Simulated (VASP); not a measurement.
Here is a VASP 6.6.1 calculation.

Contents of POSCAR:

```
NaCl
1.0
    0.0000000000      2.7466448537      2.7466448537
    2.7466448537      0.0000000000      2.7466448537
    2.7466448537      2.7466448537      0.0000000000
Na Cl
1 1
Direct
    0.0000000000      0.0000000000      0.0000000000
    0.5000000000      0.5000000000      0.5000000000
```

INCAR.step1

```
SYSTEM = NaCl
PREC = Accurate ; ENCUT = 520
EDIFF = 1E-5 ; ISMEAR = 0
SIGMA = 0.01 ; LREAL = .FALSE.
LASPH = .TRUE. ; NELM = 60
ALGO = Normal ; ISIF = 2
LWAVE = .TRUE. ; NBANDS = 14
GGA = PE
```

INCAR.step2

```
SYSTEM = NaCl
PREC = Accurate ; ENCUT = 520
EDIFF = 1E-7 ; ISMEAR = 0
SIGMA = 0.01 ; LREAL = .FALSE.
LASPH = .TRUE. ; NELM = 60
ALGO = Normal ; ISIF = 2
LWAVE = .FALSE. ; LCHARG = .TRUE.
GGA = PE ; LHFCALC = .TRUE.
HFSCREEN = 0.2079 ; PRECFOCK = Normal
LELF = .TRUE. ; LVHAR = .TRUE.
NBANDS = 14 ; ISTART = 1
```

File KPOINTS:

```
regular mesh
0
G
  6 6 6
  0 0 0
```

Potentials or basis: VASP PAW PBE potentials, release 64 (Na_pv, Cl).

Launch:

```bash
$ cat potpaw_PBE.64/Na_pv/POTCAR potpaw_PBE.64/Cl/POTCAR > POTCAR
$ cp INCAR.step1 INCAR
$ mpirun -np 1 vasp_std > vasp.out
$ cp INCAR.step2 INCAR
$ mpirun -np 1 vasp_std > vasp.out
```

Estimate the pressure.

2.7 GPa.

Estimate the band gap on the k mesh.

6.82 eV.

Caveat: the cell differs from its parent crystal (strain -2.0%); the PAW data sets were made with another functional, which shifts forces and pressure a little.

The HSE06 single point behind this (2 atoms in its input) took 17 min (wall time) on one MPI rank of AMD EPYC 9R45 (Zen 5). The host was shared with other jobs, which can slow a run.
